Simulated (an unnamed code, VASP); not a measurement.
Two plane-wave programs on AlN

The input INCAR:

```
SYSTEM = AlN
PREC = Accurate
ENCUT = 600
EDIFF = 1E-7
ISMEAR = 0
SIGMA = 0.02
LREAL = .False.
LASPH = .True.
NELM = 120
ALGO = Normal
ISIF = 3
LWAVE = .False.
LCHARG = .False.
GGA = PS
IBRION = 2
NSW = 100
EDIFFG = -0.002
GGA_COMPAT = .False.
NELMIN = 4
```

File KPOINTS:

```
Automatic mesh
0
Gamma
  12 12 12
  0 0 0
```

POSCAR

```
AlN
1.0
    0.0000000000      2.1900000000      2.1900000000
    2.1900000000      0.0000000000      2.1900000000
    2.1900000000      2.1900000000      0.0000000000
Al N
1 1
Direct
    0.0000000000      0.0000000000      0.0000000000
    0.2500000000      0.2500000000      0.2500000000
```

Input for the unnamed code:

```yaml
crystal:
  lattice:
    - [0.0, 2.19, 2.19]
    - [2.19, 0.0, 2.19]
    - [2.19, 2.19, 0.0]
  atoms:
    - { symbol: Al, position: [0.0, 0.0, 0.0] }
    - { symbol: "N", position: [0.25, 0.25, 0.25] }
basis:
  ecutwfc: 420
kpoints:
  mp_grid: { grid: [12, 12, 12] }
hamiltonian:
  xc: pbesol
  pseudopotentials: { kind: paw, paw: { folder: soft_1 } }
scf:
  occupations: { method: gaussian, width: 0.02 }
output:
  forces: true
  stress: true
  eigenvalues: true
  write_density: true
  write_potential: true
  elf: true
  volumetric_format: npy
relax:
  adjacent_minimum: "off"
  f_tol: 0.002
  max_steps: 80
  cell: { stress_tol: 0.02 }
```

Alike in both runs: task relaxation of cell and atoms; functional PBEsol; k mesh 12 × 12 × 12; occupations gaussian, width 0.02 eV; no spin polarisation.

|  | VASP | unnamed code |
| --- | --- | --- |
| version | VASP 6.6.1 | unnamed code |
| potentials or method | VASP PAW PBE potentials, release 64 (Al, N) | scalar-relativistic, plane waves, PAW |
| plane-wave cutoff (eV) | 600 | 420 |
| valence electrons in the cell | 8 | 8 |

The unnamed code gave:

| Quantity | Value |
| --- | --- |
| gap on the k mesh at the Fermi level, each at its own relaxed structure (eV) | 3.19 |
| relaxed volume (Å³/atom) | 10.48 |
| relaxed length of the cell vector where the two differ most in proportion (Å) | 3.095 |

**Question.** Estimate VASP's values.

**Answer.** gap on the k mesh at the Fermi level, each at its own relaxed structure (eV): 3.18; relaxed volume (Å³/atom): 10.48; relaxed length of the cell vector where the two differ most in proportion (Å): 3.095.

VASP's potentials were made for PBE, not for PBEsol, and the unnamed code warns of the same on its side.

Time and hardware:

- unnamed code: 2.3 s of wall time on 4 threads of an AMD EPYC 7R43 (Zen 3), started by `dft run input.yaml --threads 4 --pin off --max-ram 10240MiB --backend cpu --events-out ev --progress --plain --runs-dir out`.

Each time is that of a single run on a shared host, so it is rough. The unnamed code's time covers its whole relaxation, of 4 steps. The unnamed code was a development build. These times show the scale of the cost.
